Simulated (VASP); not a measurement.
Here is a VASP 6.6.1 calculation.

Contents of INCAR:

```
SYSTEM = MgO
PREC     = Accurate       ! precision mode
ENCUT    = 520            ! plane-wave cutoff, eV
EDIFF    = 1E-6           ! SCF threshold, eV
ISMEAR   = 0              ! smearing method
SIGMA    = 0.02           ! smearing width, eV
LREAL    = .False.        ! projectors in reciprocal space
LASPH    = .True.         ! aspherical terms in the spheres
NELM     = 120            ! most SCF steps
ALGO     = Normal         ! electronic algorithm
ISIF     = 2              ! what is computed and relaxed
LWAVE    = .False.        ! write WAVECAR
LCHARG   = .False.        ! write CHGCAR
LDIPOL   = .True.       
IDIPOL   = 3            
DIPOL    = 0.5 0.5 0.500
GGA      = CA             ! functional
NBANDS   = 11             ! bands
GGA_COMPAT= .False.      
NELMDL   = -8
```

The input KPOINTS:

```
regular mesh
0
Gamma
  9 9 1
  0 0 0
```

The input POSCAR:

```
MgO
1.0
    3.3740000000      0.0000000000      0.0000000000
   -1.6870000000      2.9219697124      0.0000000000
    0.0000000000      0.0000000000     28.0000000000
Mg O
1 1
Direct
    0.3333333333      0.6666666667      0.5000000000
    0.6666666667      0.3333333333      0.5000000000
```

Potentials or basis: VASP PAW LDA potentials, release 64 (Mg, O).

Run with:

```console
$ cat potpaw_LDA.64/Mg/POTCAR potpaw_LDA.64/O/POTCAR > POTCAR
$ mpirun -np 1 vasp_std > vasp.out
```

Task: Predict the band gap on the k mesh.

Result: 3.19 eV (least direct gap 3.59 eV).

Time and hardware: the LDA single point behind this (2 atoms in its input) took 61 s (wall time) on one MPI rank of Intel Xeon Platinum 8259CL (Skylake/Cascade Lake). The host was shared, so the time is rough.
